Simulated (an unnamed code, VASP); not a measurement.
**Two plane-wave programs on NaW**

```
CELL_PARAMETERS angstrom
2.67209 0.00000 0.00000
0.00000 2.67209 0.00000
0.00000 0.00000 5.98593
ATOMIC_POSITIONS crystal
Na 0.50000 0.50000 0.09758
W 0.50000 0.50000 0.59758
```

Alike in both runs: functional PBE; k mesh 4 × 4 × 4; occupations gaussian, width 0.1 eV; no spin polarisation.

The unnamed code relaxed the structure, and its values are those at the end. VASP's run is a single point on that final structure, the one shown.

|  | VASP | unnamed code |
| --- | --- | --- |
| version | VASP 6.6.1 | unnamed code |
| potentials or method | VASP PAW PBE potentials, release 64 (Na_pv, W_sv) | scalar-relativistic, plane waves, PAW |
| plane-wave cutoff (eV) | 520 | 420 |
| valence electrons in the cell | 21 | 23 |

|  | VASP | unnamed code | unnamed code less VASP |
| --- | --- | --- | --- |
| gap on the k mesh at the Fermi level (eV) | none | none | - |
| pressure (GPa) | 0.1 | 0.0 | -0.13 |

A gap of «none» marks a metal or a gap that the smearing closes. VASP's potentials hold 21 valence electrons a cell and the unnamed code's 23, so a difference there can come from the potentials and not from the codes.

The k mesh is coarse, so the values compare programs but aren't converged. Neither program's run includes spin-orbit coupling.

Run times:

|  | unnamed code | VASP |
| --- | --- | --- |
| wall time | 29 s | not given |
| run on | 1 thread | 1 core |
| processor | Arm Neoverse V2 | Intel Xeon 6975P-C (Granite Rapids) |
| launch command | `dft run input.yaml --threads 1 --pin off --max-ram 2560MiB --backend cpu --events-out ev --progress --plain --runs-dir out` | `mpirun -np 1 vasp_std > vasp.out` |

Each time is that of a single run on a shared host, so it is rough. The unnamed code's time covers its whole relaxation, of 16 steps. The unnamed code was a development build. These times show the scale of the cost.
